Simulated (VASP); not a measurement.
Here is a VASP 6.6.1 calculation.

File INCAR:

```
PREC = Accurate
ENCUT = 500
EDIFF = 1E-6
ISMEAR = 0
SIGMA = 0.1
LREAL = False
LASPH = True
NELM = 120
ALGO = Normal
ISIF = 2
LWAVE = False
LCHARG = False
NBANDS = 17
GGA_COMPAT = False
```

KPOINTS

```
regular mesh
0
Gamma
  12 12 12
```

The input POSCAR:

```
PbSe
1.0
    0.0000000000      2.9904658701      2.9904658701
    2.9904658701      0.0000000000      2.9904658701
    2.9904658701      2.9904658701      0.0000000000
Pb Se
1 1
Direct
    0.0000000000      0.0000000000      0.0000000000
    0.5000000000      0.5000000000      0.5000000000
```

Potentials or basis: VASP PAW LDA potentials, release 64 (Pb_d, Se).

Launch:

```sh
$ cat potpaw_LDA.64/Pb_d/POTCAR potpaw_LDA.64/Se/POTCAR > POTCAR
$ mpirun -np 1 vasp_std > vasp.out
```

Problem. Predict the band gap on the k mesh.

Solution. 0.09 eV.

Problem. Estimate the pressure.

Solution. 2.0 GPa.

Caveat: spin-orbit coupling is left out, which moves the levels of the heavy elements. A k mesh can miss the band edges.

The LDA single point behind this (2 atoms in its input) took 47 s on one MPI rank of Intel Xeon 8481C. The host was shared, so the time is rough.
